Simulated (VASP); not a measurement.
Set up this calculation in VASP 6.6.1, as the native input.

| Item | Value |
| --- | --- |
| Task | single point |
| Functional | r2SCAN |
| Potentials or basis | VASP PAW PBE potentials, release 64 (In_d, As) |
| Cutoff | 520 eV |
| k mesh | 6 × 6 × 6 |
| Occupations | gaussian, width 0.01 eV |
| Spin | no spin polarisation |
| Dipole correction | no |
| Further INCAR settings | ALGO = Normal; EDIFF = 1e-06; NBANDS = 16 |

Crystal: InAs.

```
In As
1.0
     0.00000    3.01800    3.01800
     3.01800    0.00000    3.01800
     3.01800    3.01800    0.00000
In As
1 1
Direct
  0.00000 0.00000 0.00000
  0.24669 0.25331 0.24669
```

These files were run (other wordings do the same):

POSCAR

```
InAs
1.0
    0.0000000000      3.0180000000      3.0180000000
    3.0180000000      0.0000000000      3.0180000000
    3.0180000000      3.0180000000      0.0000000000
In As
1 1
Direct
    0.0000000000      0.0000000000      0.0000000000
    0.2466865474      0.2533134526      0.2466865474
```

INCAR.step1

```
SYSTEM = InAs
PREC     = Accurate       ! precision mode
ENCUT    = 520            ! plane-wave cutoff, eV
ISMEAR   = 0              ! smearing method
SIGMA    = 0.01           ! smearing width, eV
LREAL    = .False.        ! projectors in reciprocal space
LASPH    = .True.         ! aspherical terms in the spheres
NELM     = 80             ! most SCF steps
NBANDS   = 16             ! bands
GGA      = PE             ! functional
ALGO     = Normal         ! electronic algorithm
EDIFF    = 1E-4           ! SCF threshold, eV
LWAVE    = .True.         ! write WAVECAR
LCHARG   = .False.        ! write CHGCAR
```

INCAR.step2

```
SYSTEM = InAs
PREC     = Accurate       ! precision mode
ENCUT    = 520            ! plane-wave cutoff, eV
EDIFF    = 1E-6           ! SCF threshold, eV
ISMEAR   = 0              ! smearing method
SIGMA    = 0.01           ! smearing width, eV
LREAL    = .False.        ! projectors in reciprocal space
LASPH    = .True.         ! aspherical terms in the spheres
NELM     = 80             ! most SCF steps
ALGO     = Normal         ! electronic algorithm
ISIF     = 2              ! what is computed and relaxed
LWAVE    = .False.        ! write WAVECAR
LCHARG   = .True.         ! write CHGCAR
METAGGA  = R2SCAN         ! meta-GGA
LMIXTAU  = .True.       
LELF     = .True.         ! ELF
LVHAR    = .True.       
NBANDS   = 16             ! bands
ISTART   = 1
```

KPOINTS

```
regular mesh
0
Gamma
  6 6 6
  0 0 0
```

Potentials or basis: VASP PAW PBE potentials, release 64 (In_d, As).

The run is started by

```bash
$ cat potpaw_PBE.64/In_d/POTCAR potpaw_PBE.64/As/POTCAR > POTCAR
$ cp INCAR.step1 INCAR
$ mpirun -np 1 vasp_std > vasp.out
$ cp INCAR.step2 INCAR
$ mpirun -np 1 vasp_std > vasp.out
```

Results of the run:

```
Pressure               : 2.2 GPa
Largest force          : 0.163 eV/Å
Band gap on the k mesh : 0.24 eV
```

Caveat: the PAW data sets were made with another functional, which shifts forces and pressure a little; spin-orbit coupling is left out, which moves the levels of the heavy elements.

Run time: 47 s on 1 thread of Intel(R) Xeon(R) 6975P-C (Granite Rapids) (shared host), peak memory 0.2 GiB.
